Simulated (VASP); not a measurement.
Be:

```xyz
6
Lattice="3.1432 0.0000 0.0000 0.0000 3.0169 0.0000 -1.0568 0.0000 5.1928" Properties=species:S:1:pos:R:3 pbc="T T T"
Be    0.0000    0.0000    0.0000
Be   -0.2265    1.5084    1.6976
Be    1.5541    0.0000    1.6701
Be    2.3129    1.5084    3.4952
Be    0.5323    0.0000    3.5227
Be    1.5716    1.5084    0.0000
```

* Program: VASP 6.6.1
* Task: relaxation of cell and atoms
* Functional: PBE
* Potentials or basis: VASP PAW PBE potentials, release 64 (Be)
* Cutoff: 600 eV
* k mesh: 6 × 6 × 4
* Occupations: gaussian, width 0.1 eV
* Spin: no spin polarisation

At the start: pressure 4.5 GPa; volume 8.21 Å³/atom.

How do energy, volume and symmetry change on relaxing?

Over 11 steps the energy falls by 248.6 meV/atom and the volume is 7.88 Å³/atom (-4.0 %); space group P2/m (No. 10, to 0.1 Å) before, Fm-3m (No. 225, to 0.1 Å).

Step by step:
| step | energy change (eV) | largest force (eV/Å) | pressure (GPa) | volume (Å³) |
| --- | --- | --- | --- | --- |
| 1 | 0.0000 | 3.0864 | 4.52 | 49.24 |
| 2 | -0.6630 | 1.2207 | -2.36 | 50.89 |
| 3 | -0.7883 | 0.9483 | -5.59 | 52.23 |
| 4 | -1.0339 | 0.8707 | -2.36 | 50.10 |
| 5 | -1.1825 | 1.0300 | 3.00 | 47.29 |
| 6 | -1.3991 | 0.5632 | 1.07 | 47.15 |
| 7 | -1.4360 | 0.4405 | 0.95 | 47.05 |
| 8 | -1.4842 | 0.1908 | -0.30 | 47.48 |
| 9 | -1.4895 | 0.0815 | -0.77 | 47.65 |
| 10 | -1.4896 | 0.0733 | -0.82 | 47.67 |
| 11 | -1.4918 | 0.0162 | 0.15 | 47.28 |

Final structure:
```xyz
6
Lattice="3.1664 0.0000 -0.1694 0.0000 3.1495 0.0000 -1.3295 0.0000 4.8124" Properties=species:S:1:pos:R:3 pbc="T T T"
Be    0.0000    0.0000    0.0000
Be    0.0851    1.5747    1.5743
Be    1.6686    0.0000    1.4906
Be    1.7518    1.5747    3.0687
Be    0.1683    0.0000    3.1525
Be    1.5832    1.5747   -0.0847
```

Run time: the PBE cell relaxation behind this (6 atoms in its input) took 3.7 min (wall time) on one MPI rank of Intel Xeon (Emerald Rapids). The command was `mpirun -np 1 vasp_std > vasp.out`. The host was shared with other jobs.
